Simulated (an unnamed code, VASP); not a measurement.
Two plane-wave programs on WSe2

```
CELL_PARAMETERS angstrom
3.27250 0.00000 0.00000
-1.63625 2.83407 0.00000
0.00000 0.00000 26.16000
ATOMIC_POSITIONS crystal
Se 0.66667 0.33333 0.29935
Se 0.66667 0.33333 0.42682
W 0.33333 0.66667 0.36317
```

Alike in both runs: task single point; functional PBEsol; dispersion D4; k mesh 12 × 12 × 1; occupations gaussian, width 0.04 eV; no spin polarisation.

|  | VASP | unnamed code |
| --- | --- | --- |
| version | VASP 6.6.1 | unnamed code |
| potentials or method | VASP PAW PBE potentials, release 64 (Se, W_sv), cutoff 400 eV | scalar-relativistic, plane waves, PAW |
| valence electrons in the cell | 26 | 46 |

```tsv
	VASP	unnamed code	unnamed code less VASP
gap on the k mesh at the Fermi level (eV)	1.67	1.67	+0.004
least direct gap on the mesh (eV)	1.67	1.67	+0.004
rms of the force components (eV/Å)	0.052	0.030	-0.0219
```

VASP's potentials were made for PBE, not for PBEsol, and the unnamed code warns of the same on its side. VASP's potentials hold 26 valence electrons a cell and the unnamed code's 46, so a difference there can come from the potentials and not from the codes.

Neither program's run includes spin-orbit coupling.

How long it took:

|  | VASP | unnamed code |
| --- | --- | --- |
| wall time | not given | 9.7 s |
| run on | 1 core | 2 threads |
| processor | Intel Xeon 8259CL | Intel Xeon 6975P-C (Granite Rapids) |
| launch command | `mpirun -np 1 vasp_std > vasp.out` | `dft run input.yaml --threads 2 --pin off --max-ram 5120MiB --backend cpu --events-out ev --progress --plain --runs-dir out` |

Each time is that of a single run on a host shared with other jobs, which can slow it. A run may also have computed things that aren't shown. The unnamed code was a development build.
